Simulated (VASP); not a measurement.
# TaF4: relaxation of cell and atoms with PBE

Crystal: TaF4.

```xyz
5
Lattice="-2.5746 2.5746 2.9225 2.5746 -2.5746 2.9225 2.5746 2.5746 -2.9225" Properties=species:S:1:pos:R:3 pbc="T T T"
Ta    0.0000    0.0000    3.6362
F     2.5746    0.0000    2.7779
F     0.0000    2.5746    2.7779
F     0.0000    2.5746    0.8278
F     2.5746    0.0000    0.8278
```

The cell was generated, and may not be a known phase.

- Program: VASP 6.6.1
- Task: relaxation of cell and atoms
- Functional: PBE
- Potentials or basis: VASP PAW PBE potentials, release 64 (Ta_pv, F)
- Cutoff: 600 eV
- k mesh: 3 × 3 × 3
- Occupations: gaussian, width 0.15 eV
- Spin: no spin polarisation
- Dipole correction: no
- Further INCAR settings: ALGO = Normal; EDIFF = 1e-07; IBRION = 2; EDIFFG = -0.08; NSW = 36; ISIF = 3

| Property | Result |
| --- | --- |
| Relaxed volume | 10.98 Å³/atom |
| Relaxed cell | a = 4.979 Å, b = 4.979 Å, c = 4.979 Å, α = 137.88°, β = 137.88°, γ = 61.08° |
| Space group after relaxing (to 0.1 Å) | I4/mmm (No. 139) |
| Pressure after relaxing | -0.5 GPa |
| Largest force after relaxing | 0.076 eV/Å |
| Band gap on the k mesh | zero (an odd number of electrons rules out a gap without spin polarisation) |

Forces in eV/Å, atoms in the order of the input:
```
Ta   0.000  0.000  0.076
F    0.000  0.000  0.007
F    0.000  0.000  0.007
F    0.000  0.000 -0.045
F    0.000  0.000 -0.045
```

Stress tensor (GPa, compression positive):
```
-0.37  0.00  0.00
 0.00 -0.37  0.00
 0.00  0.00 -0.61
```

Final structure:
```cif
data_structure
_symmetry_space_group_name_H-M 'P 1'
_symmetry_Int_Tables_number 1
_cell_length_a 4.9787
_cell_length_b 4.9787
_cell_length_c 4.9787
_cell_angle_alpha 137.883
_cell_angle_beta 137.883
_cell_angle_gamma 61.083
_cell_volume 54.89
loop_
_atom_site_label
_atom_site_type_symbol
_atom_site_fract_x
_atom_site_fract_y
_atom_site_fract_z
_atom_site_occupancy
Ta1 Ta 0.57091 0.57091 0.00000 1
F1 F 0.94696 0.44696 0.50000 1
F2 F 0.44696 0.94696 0.50000 1
F3 F 0.19551 0.69551 0.50000 1
F4 F 0.69551 0.19551 0.50000 1
```

Levels at points of the mesh, in eV from the Fermi level:
```csv
k point,band 17,band 18,band 19,band 20,band 21,band 22
"(0.00, 0.00, 0.00)",-5.74,-5.74,-3.97,-0.44,0.29,3.19
```

Wall time 13 min on 1 thread of Intel Xeon 8481C, with other jobs on the host, peak memory 0.28 GiB.

Caveat: the k points lie up to 0.63 Å⁻¹ apart in the final cell, too coarse for converged energies and pressures of a metal; the standard files for N, O and F lose accuracy on very short bonds; the volume moved by over 15 % at a fixed basis, so the end points are rough; spin-orbit coupling is left out, which moves the levels of the heavy elements; an odd number of electrons without spin polarisation forces a metal; a magnetic or distorted state may lie lower; the relaxation stopped at a loose force limit of 0.08 eV/Å, so its end isn't a converged minimum.
